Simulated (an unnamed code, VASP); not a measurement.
# TeS2 in VASP and in the unnamed code

```
Te S
1.0
     0.00000    3.32325    3.32325
     3.32325    0.00000    3.32325
     3.32325    3.32325    0.00000
Te S
1 2
Cartesian
  0.0000 0.0000 0.0000
  1.6616 1.6616 1.6616
  4.9849 4.9849 4.9849
```

Alike in both runs: task relaxation of cell and atoms; functional r2SCAN; k mesh 12 × 12 × 12; occupations gaussian, width 0.1 eV; no spin polarisation.

```csv
,VASP,unnamed code
version,VASP 6.6.1,unnamed code
potentials or method,"VASP PAW PBE potentials, release 64 (Te, S)","scalar-relativistic, plane waves, PAW"
plane-wave cutoff (eV),600,500
valence electrons in the cell,18,28
```

```tsv
	VASP	unnamed code	unnamed code less VASP
gap on the k mesh at the Fermi level, each at its own relaxed structure (eV)	none	none	-
relaxed volume (Å³/atom)	23.09	23.16	+0.063
relaxed length of the cell vector where the two differ most in proportion (Å)	4.610	4.614	+0.0042
```

VASP's potentials were made for PBE, not for r2SCAN. A gap of «none» marks a metal or a gap that the smearing closes. VASP's potentials hold 18 valence electrons a cell and the unnamed code's 28, so a difference there can come from the potentials and not from the codes.

Neither program's run includes spin-orbit coupling.

Cost of the runs:

- unnamed code: 76 s of wall time on 1 thread of an Arm Neoverse V1, started by `dft run input.yaml --threads 1 --pin off --max-ram 2560MiB --backend cpu --events-out ev --progress --plain --runs-dir out`.

Each time is that of a single run on a host shared with other jobs, which can slow it. The unnamed code's time covers its whole relaxation, of 5 steps. The unnamed code was a development build. These times show the scale of the cost.
